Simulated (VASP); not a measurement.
# ZnS (F-43m) in VASP: a series of runs

The runs below take ZnS through elastic constants, with PBEsol.

Everything below comes from runs of VASP 6.6.1. Logs are shortened: lines on timing, memory, paths and dates and some standing lists are left out, and cuts for length are marked.

## Step 1: The cell of the first run

Symmetry: F-43m, No. 216, cubic system. The conventional cell has a = 5.114 Å, b = 5.114 Å, c = 5.114 Å, α = 90.00°, β = 90.00°, γ = 90.00°. Within 2.9 Å of Zn (site symmetry -43m) lie 4 S at 2.21 Å. S (site symmetry -43m) has 4 Zn at 2.21 Å within 2.9 Å.

## Step 2: Elastic constants, PBEsol

INCAR

```
SYSTEM = ZnS
PREC = Accurate
ENCUT = 600
EDIFF = 1E-8
ISMEAR = 0
SIGMA = 0.01
LREAL = .FALSE.
LASPH = .TRUE.
NELM = 100
ALGO = Normal
ISIF = 3
LWAVE = .FALSE.
LCHARG = .FALSE.
GGA = PS
IBRION = 6
NFREE = 2
POTIM = 0.015
NSW = 1
```

KPOINTS

```
regular mesh
0
G
  8 8 8
  0 0 0
```

POSCAR

```
ZnS
1.0
    0.0000000000      2.5568124140      2.5568124140
    2.5568124140      0.0000000000      2.5568124140
    2.5568124140      2.5568124140      0.0000000000
Zn S
1 1
Direct
    0.7500000000      0.7500000000      0.7500000000
    0.0000000000      0.0000000000      0.0000000000
```

Potentials or basis: VASP PAW PBE potentials, release 64 (Zn, S).

Started as:

```console
$ cat potpaw_PBE.64/Zn/POTCAR potpaw_PBE.64/S/POTCAR > POTCAR
$ mpirun -np 1 vasp_std > vasp.out
```

OUTCAR:

```text
SYSTEM = ZnS
   PREC = Accurate
   ENCUT = 600
   EDIFF = 1E-8
   ISMEAR = 0
   LREAL = .FALSE.
   LASPH = .TRUE.
   NELM = 100
   ISIF = 3
   GGA = PS
   IBRION = 6
   NFREE = 2
   POTIM = 0.015
   NSW = 1

 ion  position               nearest neighbor table
   1  0.750  0.750  0.750-   2 2.21   2 2.21   2 2.21   2 2.21
   2  0.000  0.000  0.000-   1 2.21   1 2.21   1 2.21   1 2.21

  LATTYP: Found a face centered cubic cell.
 ALAT       =     5.1136248280

  Lattice vectors:

 A1 = (   0.0000000000,   2.5568124140,   2.5568124140)
 A2 = (   2.5568124140,   0.0000000000,   2.5568124140)
 A3 = (   2.5568124140,   2.5568124140,   0.0000000000)

Analysis of symmetry for initial positions (statically):
=====================================================================
 Subroutine PRICEL returns:
 Original cell was already a primitive cell.

 Routine SETGRP: Setting up the symmetry group for a
 face centered cubic supercell.

 Subroutine GETGRP returns: Found 24 space group operations
 (whereof 24 operations were pure point group operations)
 out of a pool of 48 trial point group operations.

The static configuration has the point symmetry T_d .

Analysis of symmetry for dynamics (positions and initial velocities):
=====================================================================
 Subroutine PRICEL returns:
 Original cell was already a primitive cell.

 Routine SETGRP: Setting up the symmetry group for a
 face centered cubic supercell.

 Subroutine GETGRP returns: Found 24 space group operations
 (whereof 24 operations were pure point group operations)
 out of a pool of 48 trial point group operations.

The dynamic configuration has the point symmetry T_d .

 Subroutine INISYM returns: Found 24 space group operations
 (whereof 24 operations are pure point group operations),
 and found     1 'primitive' translations

----------------------------------------------------------------------------------------

                                     Primitive cell

  volume of cell :      33.4292

  direct lattice vectors                    reciprocal lattice vectors
     0.000000000  2.556812414  2.556812414    -0.195555997  0.195555997  0.195555997
     2.556812414  0.000000000  2.556812414     0.195555997 -0.195555997  0.195555997
     2.556812414  2.556812414  0.000000000     0.195555997  0.195555997 -0.195555997

  length of vectors
     3.615878792  3.615878792  3.615878792     0.338712922  0.338712922  0.338712922

  position of ions in fractional coordinates (direct lattice)
     0.750000000  0.750000000  0.750000000
     0.000000000  0.000000000  0.000000000

  ion indices of the primitive-cell ions
   primitive index   ion index
                 1           1
                 2           2

----------------------------------------------------------------------------------------

 KPOINTS: regular mesh

Automatic generation of k-mesh.
 Grid dimensions read from file:
 generate k-points for:    8    8    8

 Generating k-lattice:

  Cartesian coordinates                     Fractional coordinates (reciprocal lattice)
    -0.024444500  0.024444500  0.024444500     0.125000000  0.000000000  0.000000000
     0.024444500 -0.024444500  0.024444500     0.000000000  0.125000000  0.000000000
     0.024444500  0.024444500 -0.024444500     0.000000000  0.000000000  0.125000000

[... 107 lines left out ...]

------------------------ aborting loop because EDIFF is reached ----------------------------------------

  FORCE on cell =-STRESS in cart. coord.  units (eV):
  Direction    XX          YY          ZZ          XY          YZ          ZX
  --------------------------------------------------------------------------------------
  -------------------------------------------------------------------------------------
  Total        3.1878066      3.1878066      3.1878066     -0.0000000      0.0000000      0.0000000
  in kB      152.7833246    152.7833246    152.7833246     -0.0000000      0.0000000      0.0000000
  external PRESSURE =     152.7833246 kB  Pullay stress =       0.0000000 kB
[... 89 lines left out ...]
  FREE ENERGIE OF THE ION-ELECTRON SYSTEM (eV)
  ---------------------------------------------------
  free  energy   TOTEN  =        -7.3225563555 eV

  energy  without entropy=       -7.3225563555  energy(sigma->0) =       -7.32255636

[... ionic steps 4 to 14 ...]

--------------------------------------- Ionic step       15  -------------------------------------------

 number of electron      18.0000007 magnetization

------------------------ aborting loop because EDIFF is reached ----------------------------------------
[... 67 lines left out ...]
--------------------------------------- Ionic step       17  -------------------------------------------

 number of electron      18.0000010 magnetization

 Free energy of the ion-electron system (eV)
  ---------------------------------------------------
  ext. energy  EPLUGINS =         0.00000000
  ---------------------------------------------------
  free energy    TOTEN  =        -7.37314471 eV

  energy without entropy =       -7.37314471  energy(sigma->0) =       -7.37314471

 E-fermi :   3.8313     XC(G=0): -10.6482

 val. band max:        3.7347778912   @ k =   0.0000   0.0000   0.0000
 cond. band min:       6.4494336686   @ k =   0.0000   0.0000   0.0000
 fundamental gap:      2.7146557774
 Fermi energy:         3.8312929411

 k-point     1 :       0.0000    0.0000    0.0000
  band No.  band energies     occupation
      1     -10.7445      2.00000
      2      -3.5005      2.00000
      3      -3.4844      2.00000
      4      -3.4680      2.00000
      5      -2.7710      2.00000
      6      -2.7707      2.00000
      7       3.7120      2.00000
      8       3.7244      2.00000
      9       3.7348      2.00000
     10       6.4494      0.00000
     11       9.8446      0.00000
     12       9.8505      0.00000
     13       9.8580      0.00000
[... 354 lines left out ...]
  band No.  band energies     occupation
      1      -9.2410      2.00000
      2      -3.3389      2.00000
      3      -3.2321      2.00000
      4      -2.9295      2.00000
      5      -2.7626      2.00000
      6      -2.4505      2.00000
      7      -2.1851      2.00000
      8       0.7422      2.00000
      9       1.7921      2.00000
     10       8.9422      0.00000
     11       9.3456      0.00000
     12      11.8100      0.00000
     13      13.0508      0.00000

 [... further k-points ...]
[... 5 lines left out ...]
  --------------------------------------------------------------------------------------
  -------------------------------------------------------------------------------------
  Total        3.1880740      3.1920690      3.1920690      0.0000000      0.1870586      0.0000000
  in kB      152.7961386    152.9876097    152.9876097      0.0000000      8.9652347      0.0000000
  external PRESSURE =     152.9237860 kB  Pullay stress =       0.0000000 kB
[... 17 lines left out ...]
  FREE ENERGIE OF THE ION-ELECTRON SYSTEM (eV)
  ---------------------------------------------------
  free  energy   TOTEN  =        -7.3731447091 eV

  energy  without entropy=       -7.3731447091  energy(sigma->0) =       -7.37314471

 INTERNAL STRAIN TENSORS FROM STRAINED CELLS
 ============================================

 INTERNAL STRAIN TENSOR FOR ION    1 for displacements in x,y,z  (eV/Angst):
          X           Y           Z          XY          YZ          ZX
  --------------------------------------------------------------------------------
  x     0.00000    -0.00000    -0.00000    -0.00000    12.47574     0.00000
  y     0.00000    -0.00000    -0.00000    -0.00000     0.00000    12.47647
  z     0.00000    -0.00000     0.00000    12.47530     0.00000     0.00000

 INTERNAL STRAIN TENSORS FROM DISPLACED ATOMS
 ============================================

 INTERNAL STRAIN TENSOR FOR ION    1 for displacements in x,y,z  (eV/Angst):
          X           Y           Z          XY          YZ          ZX
  --------------------------------------------------------------------------------
  x     0.00000     0.00000     0.00000     0.00000    12.47112     0.00000
  y     0.00000     0.00000     0.00000     0.00000     0.00000    12.47112
  z     0.00000     0.00000     0.00000    12.47112     0.00000     0.00000

 INTERNAL STRAIN TENSOR FOR ION    2 for displacements in x,y,z  (eV/Angst):
          X           Y           Z          XY          YZ          ZX
  --------------------------------------------------------------------------------
  x     0.00000     0.00000     0.00000     0.00000   -12.47143     0.00000
  y     0.00000     0.00000     0.00000     0.00000     0.00000   -12.47143
  z     0.00000     0.00000     0.00000   -12.47143     0.00000     0.00000

 Eigenvectors and eigenvalues of the dynamical matrix
 ----------------------------------------------------

   1 f  =   10.553342 THz    66.308602 2PiTHz  352.021593 cm-1    43.645095 meV
             X         Y         Z           dx          dy          dz
      3.835219  3.835219  3.835219     0.061959    0.549359   -0.154977
      0.000000  0.000000  0.000000    -0.088355   -0.783391    0.220999
[... 21 lines left out ...]
   6 f/i=    0.006974 THz     0.043818 2PiTHz    0.232622 cm-1     0.028841 meV
             X         Y         Z           dx          dy          dz
      3.835219  3.835219  3.835219     0.235389    0.039979   -0.783161
      0.000000  0.000000  0.000000     0.165068    0.028035   -0.549198

--------------------------------------------------------------------------------------------------------

 ELASTIC MODULI CONTR FROM IONIC RELAXATION (kBar)
 Direction    XX          YY          ZZ          XY          YZ          ZX
 --------------------------------------------------------------------------------
 XX          -0.0000      0.0000      0.0000     -0.0000      0.0000     -0.0000
 YY           0.0000     -0.0000      0.0000      0.0000     -0.0000      0.0000
 ZZ           0.0000      0.0000     -0.0000      0.0000     -0.0000     -0.0000
 XY          -0.0000      0.0000      0.0000   -759.9250      0.0000      0.0000
 YZ           0.0000     -0.0000     -0.0000      0.0000   -759.9250      0.0000
 ZX          -0.0000      0.0000     -0.0000      0.0000      0.0000   -759.9250
 --------------------------------------------------------------------------------

 TOTAL ELASTIC MODULI (kBar)
 Direction    XX          YY          ZZ          XY          YZ          ZX
 --------------------------------------------------------------------------------
 XX        1481.0266   1157.2487   1157.2487     -0.0000      0.0000     -0.0000
 YY        1157.2487   1481.0266   1157.2487      0.0000      0.0000     -0.0000
 ZZ        1157.2487   1157.2487   1481.0266      0.0000     -0.0000     -0.0000
 XY          -0.0000      0.0000      0.0000    444.1084      0.0000      0.0000
 YZ           0.0000      0.0000     -0.0000      0.0000    444.1084      0.0000
 ZX          -0.0000     -0.0000     -0.0000      0.0000      0.0000    444.1084
 --------------------------------------------------------------------------------
```

Wall time 6.9 min (1 thread of AMD EPYC 9R45 (Zen 5), shared host); peak memory 0.26 GiB.

What came out:

```yaml
Elastic_constants_C11_C12_C44: 163, 131, 44 GPa
Voigt_bulk_modulus: 142 GPa
Highest_phonon_frequency_at_Γ_LO-TO_splitting_left_out: 352 cm⁻¹
```

Phonon frequencies in cm⁻¹ (negative: imaginary):
```
              q point        frequencies
(0.000, 0.000, 0.000)  0 0 0 352 352 352
```

Elastic tensor in Voigt notation (GPa, in the Cartesian axes of the cell as first typed):
```
163 131 131   0   0   0
131 163 131   0   0   0
131 131 163   0   0   0
  0   0   0  44   0   0
  0   0   0   0  44   0
  0   0   0   0   0  44
```

Clamped-ion elastic tensor (GPa):
```
163 131 131   0   0   0
131 163 131   0   0   0
131 131 163   0   0   0
  0   0   0 120   0   0
  0   0   0   0 120   0
  0   0   0   0   0 120
```

Note on the elastic constants: the cell is under a pressure of 15.3 GPa, the mean of the first three numbers on OUTCAR's first "in kB" line. By the convention of its IBRION = 6 tables, VASP leaves the pressure out of the nine constants of the upper-left block (C11, C12, …, C33). The slopes of stress against strain, which give the moduli and decide stability, include it. So 15.3 GPa was added to those nine, and the others, such as C44, are unchanged. That makes C11 163 GPa in place of 148, and the Voigt bulk modulus 142 GPa in place of 127. The table in the OUTCAR excerpt is as VASP printed it.

Caveat: the cell is under stress, which shifts elastic constants; the PAW data sets were made with another functional, which shifts forces and pressure a little.

## Step 3: Elastic constants, PBEsol

This run uses another cell than the first one, of 17.37 Å³/atom.

INCAR

```
SYSTEM = ZnS
PREC = Accurate ; ENCUT = 600
EDIFF = 1E-8 ; ISMEAR = 0
SIGMA = 0.01 ; LREAL = .False.
LASPH = .True. ; NELM = 80
ALGO = Normal ; ISIF = 3
LWAVE = .False. ; LCHARG = .False.
GGA = PS ; IBRION = 6
NFREE = 2 ; POTIM = 0.015
NSW = 1
```

KPOINTS

```
regular mesh
0
Gamma
  8 8 8
  0 0 0
```

POSCAR

```
ZnS
1.0
    0.0000000000      2.5896985890      2.5896985890
    2.5896985890      0.0000000000      2.5896985890
    2.5896985890      2.5896985890      0.0000000000
Zn S
1 1
Direct
    0.7500000000      0.7500000000      0.7500000000
    0.0000000000      0.0000000000      0.0000000000
```

Potentials or basis: VASP PAW PBE potentials, release 64 (Zn, S).

Started as:

```console
$ cat potpaw_PBE.64/Zn/POTCAR potpaw_PBE.64/S/POTCAR > POTCAR
$ mpirun -np 1 vasp_std > vasp.out
```

Wall time 6.9 min (1 thread of AMD EPYC 9R45 (Zen 5), shared host); peak memory 0.27 GiB.

The run converged. Its results:

| Item | Value |
| --- | --- |
| Elastic constants C11, C12, C44 | 146, 110, 47 GPa |
| Voigt bulk modulus | 122 GPa |
| Highest phonon frequency at Γ, LO-TO splitting left out | 331 cm⁻¹ |

Phonon frequencies in cm⁻¹ (negative: imaginary):
```
              q point        frequencies
(0.000, 0.000, 0.000)  0 0 0 331 331 331
```

Elastic tensor in Voigt notation (GPa, in the Cartesian axes of the cell as first typed):
```
146 110 110   0   0   0
110 146 110   0   0   0
110 110 146   0   0   0
  0   0   0  47   0   0
  0   0   0   0  47   0
  0   0   0   0   0  47
```

Clamped-ion elastic tensor (GPa):
```
146 110 110   0   0   0
110 146 110   0   0   0
110 110 146   0   0   0
  0   0   0 106   0   0
  0   0   0   0 106   0
  0   0   0   0   0 106
```

Note on the elastic constants: here the cell is under a pressure of 10.2 GPa, so 10.2 GPa was added to the nine constants of the upper-left block (C11, C12, …, C33). That makes C11 146 GPa in place of 136, and the Voigt bulk modulus 122 GPa in place of 112.

Caveat: the cell is under stress, which shifts elastic constants; the PAW data sets were made with another functional, which shifts forces and pressure a little.
